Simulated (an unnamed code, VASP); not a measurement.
One calculation of CdSn2O3, two programs

File INCAR:

```
SYSTEM = CdSn2O3
  PREC = Accurate
  ENCUT = 700
  EDIFF = 1E-7
  ISMEAR = 0
  SIGMA = 0.1
  LREAL = .False.
  LASPH = .True.
  NELM = 120
  ALGO = Normal
  ISIF = 3
  LWAVE = .False.
  LCHARG = .False.
  GGA = PE
  IBRION = 2
  NSW = 90
  EDIFFG = -0.04
  GGA_COMPAT = .False.
  NELMIN = 4
```

File KPOINTS:

```
Automatic mesh
0
Gamma
  4 4 4
  0 0 0
```

POSCAR

```
CdSn2O3
1.0
    3.2593436200     -3.7999709000      0.0000000000
    3.2593436200      3.7999709000      0.0000000000
    0.0000000000      0.0000000000      4.3048576600
Cd Sn O
1 2 3
Direct
    0.0000000000      0.0000000000      0.5000000000
    0.0000000000      0.5000000000      0.0000000000
    0.5000000000      0.0000000000      0.0000000000
    0.2104916100      0.2104916100      0.0000000000
    0.7895083900      0.7895083900      0.0000000000
    0.5000000000      0.5000000000      0.5000000000
```

Input for the unnamed code:

```yaml
crystal:
  lattice:
    - [3.25934362, -3.7999709, 0.0]
    - [3.25934362, 3.7999709, 0.0]
    - [0.0, 0.0, 4.30485766]
  atoms:
    - { symbol: Cd, position: [0.0, 0.0, 0.5] }
    - { symbol: Sn, position: [0.0, 0.5, 0.0] }
    - { symbol: Sn, position: [0.5, 0.0, 0.0] }
    - { symbol: O, position: [0.21049161, 0.21049161, 0.0] }
    - { symbol: O, position: [0.78950839, 0.78950839, 0.0] }
    - { symbol: O, position: [0.5, 0.5, 0.5] }
basis:
  ecutwfc: 420
kpoints:
  mp_grid: { grid: [4, 4, 4] }
hamiltonian:
  xc: pbe
scf:
  occupations: { method: gaussian, width: 0.1 }
  lower_state_search: "off"
output:
  forces: true
  stress: true
  eigenvalues: true
relax:
  adjacent_minimum: "off"
  f_tol: 0.04
  max_steps: 70
  cell: { stress_tol: 0.4 }
```

Alike in both runs: task relaxation of cell and atoms; functional PBE; k mesh 4 × 4 × 4; occupations gaussian, width 0.1 eV; no spin polarisation.

```csv
,VASP,unnamed code
version,VASP 6.6.1,unnamed code
potentials or method,"VASP PAW PBE potentials, release 64 (Cd_sv_GW, Sn_d, O)","scalar-relativistic, plane waves, PAW"
plane-wave cutoff (eV),700,420
valence electrons in the cell,66,66
```

The unnamed code gave:

* gap on the k mesh at the Fermi level, each at its own relaxed structure (eV): none
* relaxed volume (Å³/atom): 20.86
* relaxed length of the cell vector where the two differ most in proportion (Å): 6.351

Q: What did VASP give for the same quantities?

A: gap on the k mesh at the Fermi level, each at its own relaxed structure (eV): none; relaxed volume (Å³/atom): 20.20; relaxed length of the cell vector where the two differ most in proportion (Å): 6.103.

A gap of «none» marks a metal or a gap that the smearing closes.

The k mesh is coarse, so the values compare programs but aren't converged.

Cost of the runs:

|  | unnamed code | VASP |
| --- | --- | --- |
| wall time | 63 s | not given |
| run on | 1 thread | 1 core |
| processor | Intel Xeon 6975P-C (Granite Rapids) | Intel Xeon 6975P-C (Granite Rapids) |
| launch command | `dft run input.yaml --threads 1 --pin off --max-ram 2560MiB --backend cpu --events-out ev --progress --plain --runs-dir out` | `mpirun -np 1 vasp_std > vasp.out` |

Each run was timed once on a shared host, so it is rough. The unnamed code's time covers its whole relaxation, of 23 steps. The unnamed code was a development build. These times show the scale of the cost.
